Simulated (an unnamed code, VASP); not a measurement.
# VO2, level by level in two programs

```xyz
6
Lattice="4.5371 0.0000 0.0000 0.0000 4.5371 0.0000 0.0000 0.0000 3.0646" Properties=species:S:1:pos:R:3 pbc="T T T"
V     2.2685    2.2685    1.5323
V     0.0000    0.0000    0.0000
O     0.9090    3.6280    1.5323
O     3.6280    0.9090    1.5323
O     3.1776    3.1776    0.0000
O     1.3595    1.3595    0.0000
```

Single points on this cell with VASP 6.6.1 and the unnamed code. Each row is one pair of runs. Alike in all rows: spin: collinear, typed start; k mesh: 6 × 6 × 9; smearing: fermi-dirac, width 0.05 eV; VASP's potentials, cutoff: VASP PAW PBE potentials, release 64 (V_sv, O), 600 eV; the unnamed code's potentials, cutoff: unnamed-code PAW, 420 eV.

```tsv
level	gap on the k mesh at the Fermi level (eV), VASP	gap on the k mesh at the Fermi level (eV), the unnamed code	pressure (GPa), VASP	pressure (GPa), the unnamed code	rms of the force components (eV/Å), VASP	rms of the force components (eV/Å), the unnamed code
RPBE	none	none	-7.1	-7.5	0.105	0.106
PBE exchange alone	none	none	7.7	7.1	0.073	0.066
BLYP+D3(BJ)	none	none	-13.8	-14.4	0.096	0.090
```

Pressure (GPa): the two programs differ by at most 0.61; rms of the force components (eV/Å): the two programs differ by at most 0.0066.

A gap of «none» marks a metal or a gap that the smearing closes.

Wall times: RPBE single point in the unnamed code, 9.1 s on 2 threads. Between them, the runs used 1 to 2 threads of various AMD EPYC, Arm Neoverse and Intel Xeon processors. Each time covers all that its run computed. The hosts were shared, and the unnamed code was a development build.
